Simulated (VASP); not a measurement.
Input of a VASP 6.6.1 run:

File INCAR:

```
PREC     = Accurate       # precision mode
ENCUT    = 400            # plane-wave cutoff, eV
EDIFF    = 1E-6           # SCF threshold, eV
ISMEAR   = 0              # smearing method
SIGMA    = 0.01           # smearing width, eV
LREAL    = False          # projectors in reciprocal space
LASPH    = True           # aspherical terms in the spheres
NELM     = 120            # most SCF steps
ALGO     = Normal         # electronic algorithm
ISIF     = 2              # what is computed and relaxed
LWAVE    = False          # write WAVECAR
LCHARG   = True           # write CHGCAR
LDIPOL   = True         
IDIPOL   = 3            
DIPOL    = 0.5 0.5 0.283
GGA      = PE             # functional
IVDW     = 12             # dispersion correction
LELF     = True           # ELF
LVHAR    = True         
LVACPOTAV= True         
NBANDS   = 18             # bands
GGA_COMPAT= False        
NELMDL   = -8
```

The input KPOINTS:

```
regular mesh
0
Gamma
  9 9 1
```

File POSCAR:

```
As
1.0
    3.5808680682     -0.0000002750      0.0000000000
   -1.7904337959      3.1011228522      0.0000000000
    0.0000000000      0.0000000000     35.3725712000
As
4
Direct
    0.6666666667      0.3333333333      0.2404745926
    0.3333333333      0.6666666667      0.2010525464
    0.3333333333      0.6666666667      0.3249352524
    0.6666666667      0.3333333333      0.3643572986
```

Potentials or basis: VASP PAW PBE potentials, release 64 (As).

Launch:

```console
$ cat potpaw_PBE.64/As/POTCAR > POTCAR
$ mpirun -np 1 vasp_std > vasp.out
```

Predict the largest force.

0.091 eV/Å.

Predict the ionisation potential of the upper face.

4.85 eV.

Forces on the atoms (eV/Å):
```
As   0.000  0.000  0.091
As   0.000  0.000 -0.090
As   0.000  0.000 -0.091
As   0.000  0.000  0.090
```

Run time: the PBE+D3(BJ) single point behind this (4 atoms in its input) took 1.7 min (wall time) on one MPI rank of Intel Xeon (Emerald Rapids). The host was shared, so the time is rough.
